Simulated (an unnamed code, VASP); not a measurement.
Two plane-wave programs on Ta2H3

Contents of INCAR:

```
ALGO = Normal
EDIFF = 1E-6
EDIFFG = -0.04
ENCUT = 600
GGA = PE
IBRION = 2
ISIF = 3
ISMEAR = 0
LASPH = True
LCHARG = False
LREAL = False
LWAVE = False
NELM = 80
NSW = 90
PREC = Accurate
SIGMA = 0.1
```

Contents of KPOINTS:

```
k-points
0
Gamma
  6 6 4
```

File POSCAR:

```
Ta2H3
1.0
    2.2048746700     -2.8609199700      0.0000000000
    2.2048746700      2.8609199700      0.0000000000
    0.0000000000      0.0000000000      5.4732923500
Ta H
2 3
Direct
    0.0000000000      0.0000000000      0.5000000000
    0.5000000000      0.5000000000      0.5000000000
    0.0000000000      0.5000000000      0.0000000000
    0.5000000000      0.0000000000      0.0000000000
    0.5000000000      0.5000000000      0.0000000000
```

Input for the unnamed code:

```yaml
crystal:
  lattice:
    - [2.20487467, -2.86091997, 0.0]
    - [2.20487467, 2.86091997, 0.0]
    - [0.0, 0.0, 5.47329235]
  atoms:
    - { symbol: Ta, position: [0.0, 0.0, 0.5] }
    - { symbol: Ta, position: [0.5, 0.5, 0.5] }
    - { symbol: H, position: [0.0, 0.5, 0.0] }
    - { symbol: H, position: [0.5, 0.0, 0.0] }
    - { symbol: H, position: [0.5, 0.5, 0.0] }
basis:
  ecutwfc: 420
kpoints:
  mp_grid: { grid: [6, 6, 4] }
hamiltonian:
  xc: pbe
scf:
  occupations: { method: gaussian, width: 0.1 }
  lower_state_search: "off"
output:
  forces: true
  stress: true
  eigenvalues: true
relax:
  adjacent_minimum: "off"
  f_tol: 0.04
  max_steps: 70
  cell: { stress_tol: 0.4 }
```

Alike in both runs: task relaxation of cell and atoms; functional PBE; k mesh 6 × 6 × 4; occupations gaussian, width 0.1 eV; no spin polarisation.

|  | VASP | unnamed code |
| --- | --- | --- |
| version | VASP 6.6.1 | unnamed code |
| potentials or method | VASP PAW PBE potentials, release 64 (Ta_pv, H), cutoff 600 eV | scalar-relativistic, plane waves, PAW |
| valence electrons in the cell | 25 | 29 |

VASP gave:

| Quantity | Value |
| --- | --- |
| gap on the k mesh at the Fermi level, each at its own relaxed structure (eV) | none |
| relaxed volume (Å³/atom) | 10.16 |
| relaxed cell length with the largest relative difference (Å) | 3.356 |

What did the unnamed code give for the same quantities?

gap on the k mesh at the Fermi level, each at its own relaxed structure (eV): none; relaxed volume (Å³/atom): 10.15; relaxed cell length with the largest relative difference (Å): 3.341.

A gap of «none» marks a metal or a gap that the smearing closes. VASP's potentials hold 25 valence electrons a cell and the unnamed code's 29, so a difference there can come from the potentials and not from the codes.

Spin-orbit coupling is off throughout. Noted on VASP's run: the volume moved by over 15 %.

Time and hardware:

|  | unnamed code | VASP |
| --- | --- | --- |
| wall time | 46 s | not given |
| run on | 1 thread | 1 core |
| processor | Arm Neoverse V1 | Intel Xeon 8259CL |
| launch command | `dft run input.yaml --threads 1 --pin off --max-ram 2560MiB --backend cpu --events-out ev --progress --plain --runs-dir out` | `mpirun -np 1 vasp_std > vasp.out` |

Each time is that of a single run on a shared host, so it is rough. The unnamed code's time covers its whole relaxation, of 16 steps. The unnamed code was a development build.
